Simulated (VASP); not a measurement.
# ZnSe: single point with PBEsol

Crystal: ZnSe.

```
Zn Se
1.0
    -5.66760   -5.66760    0.00000
     0.00000   -5.66760    5.66760
    -5.66760    0.00000    5.66760
Zn Se
8 8
Direct
  0.50191 0.98870 0.01056
  0.00193 0.01604 0.98513
  0.50543 0.49263 0.99092
  0.99642 0.50535 0.00460
  0.49580 0.99914 0.51311
  0.98577 0.99235 0.49716
  0.50782 0.51406 0.49863
  0.99329 0.49609 0.49314
  0.37021 0.38053 0.37726
  0.89304 0.35637 0.37522
  0.38136 0.87156 0.38123
  0.86210 0.88411 0.37602
  0.36424 0.37799 0.87022
  0.86604 0.38261 0.88415
  0.37981 0.87623 0.87769
  0.86140 0.87223 0.88657
```

This cell differs from its parent crystal: dynamics (nvt langevin) at 200 K, volume x 1.0, from the last frame before.

```yaml
Program: VASP 6.6.1
Task: single point
Functional: PBEsol
Potentials_or_basis: VASP PAW PBE potentials, release 64 (Zn, Se)
Cutoff: 520 eV
k_mesh: 2 × 2 × 2, shifted
Occupations: fermi-dirac, width 0.02 eV
Spin: no spin polarisation
```

- Pressure: -0.4 GPa
- Largest force: 1.131 eV/Å
- Band gap on the k mesh: 2.25 eV (least direct gap 2.26 eV)

Forces on the atoms (eV/Å):
```
Zn   0.397 -0.063  0.516
Zn  -0.251  0.394 -0.075
Zn   0.178  0.506  0.564
Zn   0.014  0.074 -0.062
Zn   0.489 -0.285  0.192
Zn  -1.052 -0.248  0.223
Zn  -0.125  0.544 -0.735
Zn  -0.560 -0.523  0.585
Se  -0.060 -0.189 -0.072
Se   0.697  0.339  0.403
Se   0.614  0.094  0.568
Se   0.131  0.254 -1.094
Se  -0.627 -0.152 -0.162
Se   0.206 -0.424 -0.611
Se   0.128  0.682  0.040
Se  -0.180 -1.004 -0.279
```

Stress tensor (GPa, compression positive):
```
-0.45  0.46  0.10
 0.46 -0.31 -0.36
 0.10 -0.36 -0.40
```

Levels at points of the mesh, in eV from the valence-band top:
| k point | band 68 | band 69 | band 70 | band 71 | band 72 | band 73 | band 74 | band 75 | band 76 | band 77 |
| --- | --- | --- | --- | --- | --- | --- | --- | --- | --- | --- |
| (0.25, 0.25, 0.25) | -0.92 | -0.68 | -0.61 | -0.06 | 0.00 | 2.26 | 2.65 | 3.15 | 3.22 | 3.27 |

It took 13 min on 1 thread of Intel(R) Xeon(R) 6975P-C (Granite Rapids), with other jobs on the host, peak memory 0.65 GiB.

Caveat: the atoms stand as in a frame of molecular dynamics; the PAW data sets were made with another functional, which shifts forces and pressure a little; a shifted mesh leaves out Γ, where band edges can lie. A k mesh can miss the band edges.
